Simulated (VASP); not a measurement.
# TeWSe in VASP: further runs

Runs on TeWSe. Level: PBE+D3(BJ). Tasks: single point.

Everything below comes from runs of VASP 6.6.1. Logs are shortened: lines on timing, memory, paths and dates and some standing lists are left out, and cuts for length are marked.

## Step 1: The cell of the first run

The cell holds a slab with vacuum, 3 atoms: a = 3.174 Å, b = 3.174 Å, c = 32.000 Å, α = 90.00°, β = 90.00°, γ = 120.00°.

## Step 2: Single point, PBE+D3(BJ)

Input file INCAR:

```
SYSTEM = TeWSe
PREC = Accurate
ENCUT = 400
EDIFF = 1E-6
ISMEAR = 0
SIGMA = 0.01
LREAL = .FALSE.
LASPH = .TRUE.
NELM = 120
ALGO = Normal
ISIF = 2
LWAVE = .FALSE.
LCHARG = .TRUE.
LDIPOL = .TRUE.
IDIPOL = 3
DIPOL = 0.5 0.5 0.500
GGA = PE
IVDW = 12
LELF = .TRUE.
LVHAR = .TRUE.
LVACPOTAV = .TRUE.
NBANDS = 20
GGA_COMPAT = .FALSE.
NELMDL = -8
```

Input file KPOINTS:

```
regular mesh
0
G
  12 12 1
  0 0 0
```

Input file POSCAR:

```
TeWSe
1.0
    3.1740000000      0.0000000000      0.0000000000
   -1.5870000000      2.7487646316      0.0000000000
    0.0000000000      0.0000000000     32.0000000000
W Se Te
1 1 1
Direct
    0.0000000000      0.0000000000      0.5036864663
    0.3333333333      0.6666666667      0.5587109832
    0.6666666667      0.3333333333      0.4379297332
```

Potentials or basis: VASP PAW PBE potentials, release 64 (W_sv, Se, Te).

On the command line:

```
> cat potpaw_PBE.64/W_sv/POTCAR potpaw_PBE.64/Se/POTCAR potpaw_PBE.64/Te/POTCAR > POTCAR
> mpirun -np 1 vasp_std > vasp.out
```

OUTCAR:

```text
SYSTEM = TeWSe
   PREC = Accurate
   ENCUT = 400
   EDIFF = 1E-6
   ISMEAR = 0
   LREAL = .FALSE.
   LASPH = .TRUE.
   NELM = 120
   ISIF = 2
   GGA = PE
   IVDW = 12
   NELMDL = -8
 IVDW          = 12

 ion  position               nearest neighbor table
   1  0.000  0.000  0.504-   2 2.54   2 2.54   2 2.54   3 2.79   3 2.79   3 2.79
   2  0.333  0.667  0.559-   1 2.54   1 2.54   1 2.54
   3  0.667  0.333  0.438-   1 2.79   1 2.79   1 2.79

  LATTYP: Found a hexagonal cell.
 ALAT       =     3.1740000000
 C/A-ratio  =    10.0819155640

  Lattice vectors:

 A1 = (   3.1740000000,   0.0000000000,   0.0000000000)
 A2 = (  -1.5870000000,   2.7487646316,   0.0000000000)
 A3 = (   0.0000000000,   0.0000000000,  32.0000000000)

Analysis of symmetry for initial positions (statically):
=====================================================================
 Subroutine PRICEL returns:
 Original cell was already a primitive cell.

 Routine SETGRP: Setting up the symmetry group for a
 hexagonal supercell.

 Subroutine GETGRP returns: Found  6 space group operations
 (whereof  6 operations were pure point group operations)
 out of a pool of 24 trial point group operations.

The static configuration has the point symmetry C_3v.

Analysis of symmetry for dynamics (positions and initial velocities):
=====================================================================
 Subroutine PRICEL returns:
 Original cell was already a primitive cell.

 Routine SETGRP: Setting up the symmetry group for a
 hexagonal supercell.

 Subroutine GETGRP returns: Found  6 space group operations
 (whereof  6 operations were pure point group operations)
 out of a pool of 24 trial point group operations.

The dynamic configuration has the point symmetry C_3v.

 Subroutine INISYM returns: Found  6 space group operations
 (whereof  6 operations are pure point group operations),
 and found     1 'primitive' translations

----------------------------------------------------------------------------------------

                                     Primitive cell

  volume of cell :     279.1865

  direct lattice vectors                    reciprocal lattice vectors
     3.174000000  0.000000000  0.000000000     0.315059861  0.181899896  0.000000000
    -1.587000000  2.748764632  0.000000000     0.000000000  0.363799792  0.000000000
     0.000000000  0.000000000 32.000000000     0.000000000  0.000000000  0.031250000

  length of vectors
     3.174000000  3.174000000 32.000000000     0.363799792  0.363799792  0.031250000

  position of ions in fractional coordinates (direct lattice)
     0.000000000  0.000000000  0.503686466
     0.333333333  0.666666667  0.558710983
     0.666666667  0.333333333  0.437929733

  ion indices of the primitive-cell ions
   primitive index   ion index
                 1           1
                 2           2
                 3           3

----------------------------------------------------------------------------------------

 KPOINTS: regular mesh

Automatic generation of k-mesh.
 Grid dimensions read from file:
 generate k-points for:   12   12    1

 Generating k-lattice:

  Cartesian coordinates                     Fractional coordinates (reciprocal lattice)
     0.026254988  0.015158325  0.000000000     0.083333333  0.000000000  0.000000000
     0.000000000  0.030316649  0.000000000     0.000000000  0.083333333  0.000000000
     0.000000000  0.000000000  0.031250000     0.000000000  0.000000000  1.000000000

  Length of vectors
     0.030316649  0.030316649  0.031250000

  Shift w.r.t. Gamma in fractional coordinates (k-lattice)
     0.000000000  0.000000000  0.000000000

 Subroutine IBZKPT returns following result:
 ===========================================

 Found     19 irreducible k-points:

 Following reciprocal coordinates:
            Coordinates               Weight
  0.000000  0.000000  0.000000      1.000000
  0.083333  0.000000  0.000000      6.000000
  0.166667  0.000000  0.000000      6.000000
  0.250000  0.000000  0.000000      6.000000
  0.333333  0.000000  0.000000      6.000000
  0.416667  0.000000  0.000000      6.000000
[... 11 lines left out ...]
  0.333333  0.250000  0.000000     12.000000
  0.333333  0.333333  0.000000      2.000000
   k-points           NKPTS =     19   k-points in BZ     NKDIM =     19   number of bands    NBANDS=     20
   number of dos      NEDOS =    301   number of ions     NIONS =      3
   total plane-waves  NPLWV = 120960
   dimension x,y,z NGX =    24 NGY =   24 NGZ =  210
   dimension x,y,z NGXF=    48 NGYF=   48 NGZF=  420
   ions per type =               1   1   1
   NGX,Y,Z   is equivalent  to a cutoff of  12.57, 12.57, 10.91 a.u.
   NGXF,Y,Z  is equivalent  to a cutoff of  25.14, 25.14, 21.82 a.u.
 SYSTEM =  TeWSe
   PREC   = accura    normal or accurate (medium, high low for compatibility)
   ISTART =      0    job   : 0-new  1-cont  2-samecut
   ICHARG =      2    charge: 1-file 2-atom 10-const
   ISPIN  =      1    spin polarized calculation?
   LNONCOLLINEAR =      F non collinear calculations
   LSORBIT =      F    spin-orbit coupling
   LASPH  =      T    aspherical Exc in radial PAW
   ENCUT  =  400.0 eV  29.40 Ry    5.42 a.u.   5.18  5.18 52.18*2*pi/ulx,y,z
   NELM   =    120;   NELMIN=  2; NELMDL= -8     # of ELM steps
   EDIFF  = 0.1E-05   stopping-criterion for ELM
   LREAL  =      F    real-space projection
   EDIFFG = 0.1E-04   stopping-criterion for IOM
   NSW    =      0    number of steps for IOM
   IBRION =     -1    ionic relax: 0-MD 1-quasi-New 2-CG
   NFREE  =      0    steps in history (QN), initial steepest desc. (CG)
   ISIF   =      2    stress and relaxation
   ISYM   =      2    0-nonsym 1-usesym 2-fastsym
   POTIM  = 0.5000    time-step for ionic-motion
   TEBEG  =    0.0;   TEEND  =   0.0 temperature during run
   PSTRESS=    0.0 pullay stress
   NELECT =      26.0000    total number of electrons
   NUPDOWN=      -1.0000    fix difference up-down
   EMIN   =  10.00;   EMAX   =-10.00  energy-range for DOS
   EFERMI =   0.00;   METHOD = LEGACY
   ISMEAR =     0;   SIGMA  =   0.01  broadening in eV -4-tet -1-fermi 0-gaus
   EFERMI_NEDOS =   21; number of points for ismear=-14 and -15
   IALGO  =     38    algorithm
   IMIX   =      4    mixing-type and parameters
     AMIX     =   0.40;   BMIX     =  1.00
     AMIX_MAG =   1.60;   BMIX_MAG =  1.00
  volume/ion in A,a.u.               =      93.06       628.01
  Fermi-wavevector in a.u.,A,eV,Ry     =   0.742052  1.402275  7.491932  0.550641
  Thomas-Fermi vector in A             =   1.836839
   LORBIT       =      0    0 simple, 1 ext, 2 COOP (PROOUT), +10 PAW based schemes
   GGA     = PE    functional components
   LHFCALC =     F    Hartree Fock is set to
   AEXX    =    0.0000 exact exchange contribution
   IVDW    =    12    specifies the selected vdW correction
   LEPSILON=     F    determine dielectric tensor
   LRPA    =     F    only Hartree local field effects (RPA)
 non-spin polarized calculation
 Gauss-broadening in eV      SIGMA  =   0.01
  energy-cutoff  :      400.00
  volume of cell :      279.19
 maximum number of plane-waves:      5111
 NGX is ok and might be reduce to    24
   NGX = 11   NGY = 11   NGZ =105

 number of electron      26.0000003 magnetization

 dipolmoment           0.000000      0.000000      0.033526 electrons x Angstroem

 Free energy of the ion-electron system (eV)
  ---------------------------------------------------
  ext. energy  EPLUGINS =         0.00000000
  ---------------------------------------------------
  free energy    TOTEN  =       -19.50858752 eV

  energy without entropy =      -19.50858752  energy(sigma->0) =      -19.50858752

 E-fermi :  -1.1198     XC(G=0):  -2.8632

 val. band max:       -1.2541286639   @ k =   0.0000   0.0000   0.0000
 cond. band min:      -1.0639458094   @ k =   0.2500   0.1667   0.0000
 fundamental gap:      0.1901828544
 Fermi energy:        -1.1198325039

 k-point     1 :       0.0000    0.0000    0.0000
  band No.  band energies     occupation
      1     -75.5644      2.00000
      2     -39.8808      2.00000
      3     -39.6168      2.00000
      4     -39.6168      2.00000
      5     -16.4522      2.00000
      6     -15.4175      2.00000
[... 12 lines left out ...]
     19       3.2193      0.00000
     20       3.2834      0.00000

 k-point     2 :       0.0833    0.0000    0.0000
  band No.  band energies     occupation
      1     -75.5633      2.00000
      2     -39.8769      2.00000
      3     -39.6388      2.00000
      4     -39.6220      2.00000
      5     -16.3354      2.00000
      6     -15.3112      2.00000
[... 12 lines left out ...]
     19       2.8872      0.00000
     20       3.0686      0.00000

 k-point     3 :       0.1667    0.0000    0.0000
  band No.  band energies     occupation
      1     -75.5602      2.00000
      2     -39.8663      2.00000
      3     -39.6984      2.00000
      4     -39.6361      2.00000
      5     -16.0038      2.00000
      6     -14.9899      2.00000
[... 12 lines left out ...]
     19       3.1742      0.00000
     20       3.3190      0.00000

 k-point     4 :       0.2500    0.0000    0.0000
  band No.  band energies     occupation
      1     -75.5559      2.00000
      2     -39.8518      2.00000
      3     -39.7788      2.00000
      4     -39.6554      2.00000
      5     -15.5186      2.00000
      6     -14.4470      2.00000
[... 314 lines left out ...]
 k-point    18 :       0.3333    0.2500    0.0000
  band No.  band energies     occupation
      1     -75.5460      2.00000
      2     -39.8800      2.00000
      3     -39.8170      2.00000
      4     -39.7885      2.00000
      5     -14.1497      2.00000
      6     -12.0388      2.00000
[... 12 lines left out ...]
     19       5.0596      0.00000
     20       5.8823      0.00000

 k-point    19 :       0.3333    0.3333    0.0000
  band No.  band energies     occupation
      1     -75.5454      2.00000
      2     -39.8444      2.00000
      3     -39.8376      2.00000
      4     -39.8151      2.00000
      5     -14.0566      2.00000
      6     -11.8198      2.00000
[... 12 lines left out ...]
     19       5.7096      0.00000
     20       5.9414      0.00000

------------------------ aborting loop because EDIFF is reached ----------------------------------------

 Edisp (eV)   -1.20411

 E8    (eV) :    -0.5864

  FORCE on cell =-STRESS in cart. coord.  units (eV):
  Direction    XX          YY          ZZ          XY          YZ          ZX
  --------------------------------------------------------------------------------------
  -------------------------------------------------------------------------------------
  Total       3.64241     3.64241    -2.12468     0.00000     0.00000     0.00000
  in kB      20.90285    20.90285   -12.19297     0.00000     0.00000     0.00000
  external pressure =        9.87 kB  Pullay stress =        0.00 kB

 VOLUME and BASIS-vectors are now :
 -----------------------------------------------------------------------------
  energy-cutoff  :      400.00
  volume of cell :      279.19
      direct lattice vectors                 reciprocal lattice vectors
     3.174000000  0.000000000  0.000000000     0.315059861  0.181899896  0.000000000
    -1.587000000  2.748764632  0.000000000     0.000000000  0.363799792  0.000000000
     0.000000000  0.000000000 32.000000000     0.000000000  0.000000000  0.031250000

 POSITION                                       TOTAL-FORCE (eV/Angst)
 -----------------------------------------------------------------------------------
      0.00000      0.00000     16.11797         0.000000     -0.000000     -0.005277
     -0.00000      1.83251     17.87875         0.000000     -0.000000     -0.540851
      1.58700      0.91625     14.01375        -0.000000      0.000000      0.546127
 -----------------------------------------------------------------------------------
    total drift:                                0.000000     -0.000000     -0.000391

  FREE ENERGIE OF THE ION-ELECTRON SYSTEM (eV)
  ---------------------------------------------------
  free  energy   TOTEN  =       -20.7126988423 eV

  energy  without entropy=      -20.7126988423  energy(sigma->0) =      -20.71269884

 vacuum level on the upper side and lower side of the slab         3.203         2.507
```

It took 3.2 min on 1 thread of Intel Xeon 8481C, shared host; peak memory 0.38 GiB.

What came out:

```
Free energy                : -20.7127 eV
Largest force              : 0.546 eV/Å
Band gap on the k mesh     : 0.19 eV (least direct gap 0.70 eV)
Dispersion energy per atom : -0.401 eV
```

Forces on the atoms (eV/Å):
```
W    0.000  0.000 -0.005
Se   0.000  0.000 -0.541
Te   0.000  0.000  0.546
```

Levels at points of the mesh, in eV from the valence-band top:
```
           k point  band 9  band 10  band 11  band 12  band 13  band 14  band 15  band 16  band 17  band 18
(0.00, 0.00, 0.00)   -2.14    -2.14    -1.81     0.00     0.00     2.17     2.17     2.86     3.86     3.95
(0.50, 0.00, 0.00)   -4.65    -2.89    -2.72    -2.31    -0.16     1.13     2.57     3.59     3.73     4.37
```

Caveat: spin-orbit coupling is left out, which moves the levels of the heavy elements.

(Continued in part 2 of 2.)
